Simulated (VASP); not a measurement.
Here is a VASP 6.6.1 calculation.

INCAR

```
ALGO = Normal ; EDIFF = 1E-6
ENCUT = 520 ; GGA = PE
ISIF = 2 ; ISMEAR = 0
LASPH = True ; LCHARG = True
LELF = True ; LREAL = False
LVHAR = True ; LWAVE = False
NBANDS = 24 ; NELM = 100
PREC = Accurate ; SIGMA = 0.1
```

File KPOINTS:

```
k-points
0
Gamma
  8 10 10
```

The input POSCAR:

```
SbPbS2
1.0
    4.4136154416     -0.0494175174     -0.0319432085
   -0.0672605921      1.8669421613      6.0637437476
   -0.0216347450     -2.2253911013      6.1826642876
Sb Pb S
1 1 2
Direct
    0.0043997334      0.1392633662      0.1268466718
    0.5091092415      0.8965272224      0.8711438866
    0.4857270693      0.6252837162      0.6560656147
    0.0007662850      0.3389231725      0.3459463495
```

Potentials or basis: VASP PAW PBE potentials, release 64 (Sb, Pb_d, S).

The run is started by

```console
$ cat potpaw_PBE.64/Sb/POTCAR potpaw_PBE.64/Pb_d/POTCAR potpaw_PBE.64/S/POTCAR > POTCAR
$ mpirun -np 1 vasp_std > vasp.out
```

(1) Predict the largest force.

(2) What does it give for the pressure?

## Answers

(1) 0.342 eV/Å.

(2) -3.7 GPa.

Caveat: the cell differs from its parent crystal (atoms moved at random and the cell strained at random); the cell stands under tension.

Timing: the PBE single point behind this (4 atoms in its input) took 16 min of wall time on one MPI rank of Intel Xeon Platinum 8375C (Ice Lake). The host was shared with other jobs.
